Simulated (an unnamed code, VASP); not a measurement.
# Two plane-wave programs on InAs

File INCAR:

```
SYSTEM = InAs
PREC = Accurate
ENCUT = 520
EDIFF = 1E-6
ISMEAR = -1
SIGMA = 0.02
LREAL = .False.
LASPH = .True.
NELM = 100
ALGO = Normal
ISIF = 2
LWAVE = .False.
LCHARG = .False.
GGA = CA
NBANDS = 36
```

KPOINTS

```
regular mesh
0
Gamma
  6 5 1
  0 0 0
```

Contents of POSCAR:

```
InAs
1.0
    4.2617729329      0.0000000000      0.0000000000
    0.0000000000      6.0270570815      0.0000000000
    0.0000000000      0.0000000000     20.2618000000
In As
3 3
Direct
    0.2500000000      0.0884780689      0.4141598534
    0.7500000000      0.6728073470      0.5000197022
    0.2500000000      0.0885193679      0.5858190640
    0.7500000000      0.8685925860      0.3825832016
    0.2500000000      0.4129259366      0.4999810229
    0.7500000000      0.8686766937      0.6174371558
```

Input for the unnamed code:

```yaml
crystal:
  lattice:
    - [4.2617729329, 0.0, 0.0]
    - [0.0, 6.0270570815, 0.0]
    - [0.0, 0.0, 20.2618]
  atoms:
    - { symbol: In, position: [0.25, 0.0884780689, 0.4141598534] }
    - { symbol: As, position: [0.75, 0.868592586, 0.3825832016] }
    - { symbol: In, position: [0.75, 0.672807347, 0.5000197022] }
    - { symbol: As, position: [0.25, 0.4129259366, 0.4999810229] }
    - { symbol: In, position: [0.25, 0.0885193679, 0.585819064] }
    - { symbol: As, position: [0.75, 0.8686766937, 0.6174371558] }
kpoints:
  mp_grid: { grid: [6, 5, 1] }
scf:
  occupations: { method: fermi_dirac, width: 0.02 }
hamiltonian:
  xc: lda
  pseudopotentials: { kind: paw }
output:
  forces: true
  stress: true
  eigenvalues: true
  core_levels:
    shells: { In: ["3d"] }
    counted_from: conduction_bottom
    add_spin: false
```

Alike in both runs: task single point; functional LDA; k mesh 6 × 5 × 1; occupations fermi-dirac, width 0.02 eV; no spin polarisation.

```csv
,VASP,unnamed code
version,VASP 6.6.1,unnamed code
potentials or method,"VASP PAW LDA potentials, release 64 (In_d, As)","PAW with the unnamed code's default frozen-core files, scalar-relativistic"
plane-wave cutoff (eV),520,420
valence electrons in the cell,54,84
```

```tsv
	VASP	unnamed code	unnamed code less VASP
rms of the force components (eV/Å)	0.012	0.001	-0.0110
```

LDA's correlation is that of Perdew and Zunger in VASP and of Perdew and Wang (1992) in the unnamed code. VASP's potentials hold 54 valence electrons a cell and the unnamed code's 84, so a difference there can come from the potentials and not from the codes.

Run times:

|  | unnamed code | VASP |
| --- | --- | --- |
| wall time | 47 s | not given |
| run on | 2 threads | 1 core |
| processor | Intel Xeon 6975P-C (Granite Rapids) | Intel Xeon 8259CL |
| launch command | `dft run input.yaml --threads 2 --pin off --max-ram 4096MiB --backend cpu --events-out ev --progress --plain --runs-dir out` | `mpirun -np 1 vasp_std > vasp.out` |

Each time is that of a single run on a host shared with other jobs, which can slow it. A run may also have computed things that aren't shown. The unnamed code was a development build. These times show the scale of the cost.
